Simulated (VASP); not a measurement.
# Na in VASP: notebook, part 3 of 3

VASP 6.6.1. The steps go on from the part before.

### Step 4. Single point, PBE (strain +0.030 along x and y, +0.030 along z)

File INCAR:

```
SYSTEM = Na
  ALGO = Fast
  EDIFF = 1E-6
  ENCUT = 520
  GGA = PE
  ISIF = 2
  ISMEAR = 0
  LASPH = .TRUE.
  LCHARG = .FALSE.
  LREAL = .FALSE.
  LWAVE = .FALSE.
  NBANDS = 10
  NELM = 60
  PREC = Accurate
  SIGMA = 0.15
```

File KPOINTS:

```
k-points
0
G
  16 16 16
  0 0 0
```

File POSCAR:

```
Na
1.0
   -2.1810250000      2.1810250000      2.1810250000
    2.1810250000     -2.1810250000      2.1810250000
    2.1810250000      2.1810250000     -2.1810250000
Na
1
Direct
    0.0000000000      0.0000000000      0.0000000000
```

On the command line:

```
> cat potpaw_PBE.64/Na_pv/POTCAR > POTCAR
> mpirun -np 1 vasp_std > vasp.out
```

Wall time 15 s (1 thread of Intel Xeon 6975P-C (Granite Rapids), shared host); peak memory 0.17 GiB.

It converged, with:

```yaml
Free_energy: -1.3030 eV
Pressure: -0.8 GPa
Band_gap_on_the_k_mesh: zero (an odd number of electrons rules out a gap without spin polarisation)
```

Levels at points of the mesh, in eV from the Fermi level:
| k point | band 1 | band 2 | band 3 | band 4 | band 5 | band 6 | band 7 |
| --- | --- | --- | --- | --- | --- | --- | --- |
| (0.00, 0.00, 0.00) | -25.00 | -25.00 | -25.00 | -3.05 | 11.02 | 11.02 | 11.02 |
| (0.50, 0.00, 0.00) | -25.02 | -25.00 | -25.00 | 0.73 | 1.10 | 7.75 | 8.41 |
| (0.50, 0.50, 0.50) | -25.01 | -25.01 | -25.01 | 4.34 | 4.34 | 4.53 | 4.53 |

Caveat: the cell differs from its parent crystal (strain +0.030 along x and y, +0.030 along z).

### Step 5. Single point, PBE (strain -0.015 along x and y, -0.030 along z)

File INCAR:

```
PREC     = Accurate       # precision mode
ENCUT    = 520            # plane-wave cutoff, eV
EDIFF    = 1E-6           # SCF threshold, eV
ISMEAR   = 0              # smearing method
SIGMA    = 0.15           # smearing width, eV
LREAL    = F              # projectors in reciprocal space
LASPH    = T              # aspherical terms in the spheres
NELM     = 80             # most SCF steps
ALGO     = Fast           # electronic algorithm
ISIF     = 2              # what is computed and relaxed
LWAVE    = F              # write WAVECAR
LCHARG   = F              # write CHGCAR
GGA      = PE             # functional
NBANDS   = 10             # bands
```

File KPOINTS:

```
regular mesh
0
Gamma
  16 16 16
```

File POSCAR:

```
Na
1.0
   -2.0857375000      2.0857375000      2.0539750000
    2.0857375000     -2.0857375000      2.0539750000
    2.0857375000      2.0857375000     -2.0539750000
Na
1
Direct
    0.0000000000      0.0000000000      0.0000000000
```

Potentials or basis: VASP PAW PBE potentials, release 64 (Na_pv).

On the command line:

```
> cat potpaw_PBE.64/Na_pv/POTCAR > POTCAR
> mpirun -np 1 vasp_std > vasp.out
```

OUTCAR:

```text
PREC = Accurate
   ENCUT = 520
   EDIFF = 1E-6
   ISMEAR = 0
   LREAL = F
   LASPH = T
   NELM = 80
   ISIF = 2
   GGA = PE

 ion  position               nearest neighbor table
   1  0.000  0.000  0.000-

  LATTYP: Found a body centered tetragonal cell.
 ALAT       =     4.1714750000
 C/A-ratio  =     0.9847715736

  Lattice vectors:

 A1 = (  -2.0857375000,   2.0857375000,   2.0539750000)
 A2 = (   2.0857375000,  -2.0857375000,   2.0539750000)
 A3 = (   2.0857375000,   2.0857375000,  -2.0539750000)

Analysis of symmetry for initial positions (statically):
=====================================================================
 Subroutine PRICEL returns:
 Original cell was already a primitive cell.

 Routine SETGRP: Setting up the symmetry group for a
 body centered tetragonal supercell.

 Subroutine GETGRP returns: Found 16 space group operations
 (whereof 16 operations were pure point group operations)
 out of a pool of 16 trial point group operations.

The static configuration has the point symmetry D_4h.

Analysis of symmetry for dynamics (positions and initial velocities):
=====================================================================
 Subroutine PRICEL returns:
[... 159 lines left out ...]
 cond. band min:       0.4413358600   @ k =   0.4375   0.0000   0.0000
 fundamental gap:      0.0211747913
 Fermi energy:         0.4387914183

 k-point     1 :       0.0000    0.0000    0.0000
  band No.  band energies     occupation
      1     -24.4362      2.00000
      2     -24.4362      2.00000
      3     -24.4362      2.00000
      4      -2.9196      2.00000
      5      12.2501      0.00000
      6      12.4899      0.00000
      7      12.4899      0.00000
      8      13.3122      0.00000
      9      13.5494      0.00000
     10      13.9276      0.00000
[... 287 lines left out ...]
 k-point    24 :      -0.0625    0.0625    0.0000
  band No.  band energies     occupation
      1     -24.4377      2.00000
      2     -24.4368      2.00000
      3     -24.4361      2.00000
      4      -2.8497      2.00000
      5      11.2925      0.00000
      6      12.0175      0.00000
      7      12.2288      0.00000
      8      12.8315      0.00000
      9      12.9173      0.00000
     10      14.1608      0.00000

 [... further k-points ...]
[... 5 lines left out ...]
  --------------------------------------------------------------------------------------
  -------------------------------------------------------------------------------------
  Total        0.0359665      0.0359665      0.0427730      0.0000000     -0.0000000      0.0000000
  in kB        1.6122583      1.6122583      1.9173700      0.0000000     -0.0000000      0.0000000
  external PRESSURE =       1.7139622 kB  Pullay stress =       0.0000000 kB

 VOLUME and BASIS-vectors are now :
 -----------------------------------------------------------------------------
  energy-cutoff  :      520.00
  volume of cell :       35.74
      direct lattice vectors                 reciprocal lattice vectors
    -2.085737500  2.085737500  2.053975000     0.000000000  0.239723359  0.243430421
     2.085737500 -2.085737500  2.053975000     0.239723359  0.000000000  0.243430421
     2.085737500  2.085737500 -2.053975000     0.239723359  0.239723359  0.000000000

 POSITION                                       TOTAL-FORCE (eV/Angst)
 -----------------------------------------------------------------------------------
      0.00000      0.00000      0.00000        -0.000000      0.000000      0.000000
 -----------------------------------------------------------------------------------
    total drift:                               -0.000000     -0.000000     -0.000000

  FREE ENERGIE OF THE ION-ELECTRON SYSTEM (eV)
  ---------------------------------------------------
  free  energy   TOTEN  =        -1.3130108175 eV

  energy  without entropy=       -1.3080157823  energy(sigma->0) =       -1.31051330
```

OSZICAR:

```text
N       E                     dE             d eps       ncg     rms          rms(c)
DAV:   1     0.275248263690E+02    0.27525E+02   -0.37978E+03  6996   0.590E+02
DAV:   2    -0.717411949956E+00   -0.28242E+02   -0.28102E+02  7194   0.148E+02
DAV:   3    -0.130922553462E+01   -0.59181E+00   -0.59137E+00  8476   0.232E+01
DAV:   4    -0.131376231229E+01   -0.45368E-02   -0.45364E-02  8230   0.197E+00
DAV:   5    -0.131382267593E+01   -0.60364E-04   -0.60363E-04  7892   0.225E-01    0.208E-01
RMM:   6    -0.131334525519E+01    0.47742E-03   -0.23488E-04  9353   0.160E-01    0.139E-01
RMM:   7    -0.131300495958E+01    0.34030E-03   -0.54764E-04  9494   0.228E-01    0.166E-02
RMM:   8    -0.131300758007E+01   -0.26205E-05   -0.13560E-04  9694   0.205E-01    0.360E-03
RMM:   9    -0.131301036713E+01   -0.27871E-05   -0.28562E-05 10175   0.611E-02    0.256E-03
RMM:  10    -0.131301081749E+01   -0.45036E-06   -0.76995E-06  9772   0.474E-02
   1 F= -.13130108E+01 E0= -.13105133E+01  d E =-.499504E-02
```

stdout:

```text
POSCAR found type information on POSCAR Na
 POSCAR found :  1 types and       1 ions
 scaLAPACK will be used
 LDA part: xc-table for (Slater+PW92), standard interpolation
 POSCAR, INCAR and KPOINTS ok, starting setup
 FFT: planning ... GRIDC
 FFT: planning ... GRID_SOFT
 FFT: planning ... GRID
 WAVECAR not read
 entering main loop
WARNING in EDDRMM: call to ZHEGV failed, returncode =   8  4      9
WARNING in EDDRMM: call to ZHEGV failed, returncode =   8  4      9
```

It took 35 s on 1 thread of Intel Xeon 6975P-C (Granite Rapids), shared host; peak memory 0.22 GiB.

What came out:

```
Free energy            : -1.3130 eV
Pressure               : 0.2 GPa
Band gap on the k mesh : zero (an odd number of electrons rules out a gap without spin polarisation)
```

Caveat: the cell differs from its parent crystal (strain -0.015 along x and y, -0.030 along z).

### Step 6. Single point, PBE (strain -0.030 along x and y, +0.015 along z)

File INCAR:

```
SYSTEM = Na
PREC = Accurate ; ENCUT = 520
EDIFF = 1E-7 ; ISMEAR = 0
SIGMA = 0.15 ; LREAL = .False.
LASPH = .True. ; NELM = 80
ALGO = Fast ; ISIF = 2
LWAVE = .False. ; LCHARG = .False.
GGA = PE ; NBANDS = 10
```

File KPOINTS:

```
Automatic mesh
0
Gamma
  16 16 16
  0 0 0
```

File POSCAR:

```
Na
1.0
   -2.0539750000      2.0539750000      2.1492625000
    2.0539750000     -2.0539750000      2.1492625000
    2.0539750000      2.0539750000     -2.1492625000
Na
1
Direct
    0.0000000000      0.0000000000      0.0000000000
```

Potentials or basis: VASP PAW PBE potentials, release 64 (Na_pv).

On the command line:

```
> cat potpaw_PBE.64/Na_pv/POTCAR > POTCAR
> mpirun -np 1 vasp_std > vasp.out
```

Wall time 42 s (1 thread of Intel Xeon 6975P-C (Granite Rapids), shared host); peak memory 0.22 GiB.

It converged, with:

```yaml
Free_energy: -1.3136 eV
Pressure: 0.1 GPa
Band_gap_on_the_k_mesh: zero (an odd number of electrons rules out a gap without spin polarisation)
```

Levels at points of the mesh, in eV from the Fermi level:
```
           k point  band 1  band 2  band 3  band 4  band 5  band 6  band 7  band 8  band 9
(0.00, 0.00, 0.00)  -24.89  -24.89  -24.89   -3.32   11.66   11.66   12.35   12.56   13.18
(0.50, 0.00, 0.00)  -24.92  -24.90  -24.88    0.71    1.18    8.50    9.52    9.59   10.61
(0.50, 0.50, 0.00)  -24.92  -24.90  -24.89    0.88    1.38    7.93    8.93    9.01   10.32
(0.50, 0.50, 0.50)  -24.92  -24.91  -24.91    4.33    4.46    4.76    5.24    5.24    7.91
```

Caveat: the cell differs from its parent crystal (strain -0.030 along x and y, +0.015 along z).

### Step 7. Summary

```csv
cell,gap on the mesh (eV),pressure (GPa)
"a = 3.558 Å, angles 109.5°, 1 atom",none,0.5
"a = 3.723 Å, angles 109.5°, 1 atom",none,-0.5
"a = 3.778 Å, angles 109.5°, 1 atom",none,-0.8
"a = 3.594 Å, angles 109.1, 109.1, 110.3°, 1 atom",none,0.2
"a = 3.613 Å, angles 110.7, 110.7, 107.0°, 1 atom",none,0.1
```

Alike in all rows: task single point; level PBE; potentials or basis VASP PAW PBE potentials, release 64 (Na_pv); no spin polarisation; k mesh 16 × 16 × 16; cutoff (eV) 520; smearing gaussian 0.15 eV.

Absolute energies hang on the potentials; compare differences alone.

The gap in the log of VASP goes by the Fermi energy; the results here count the filled bands.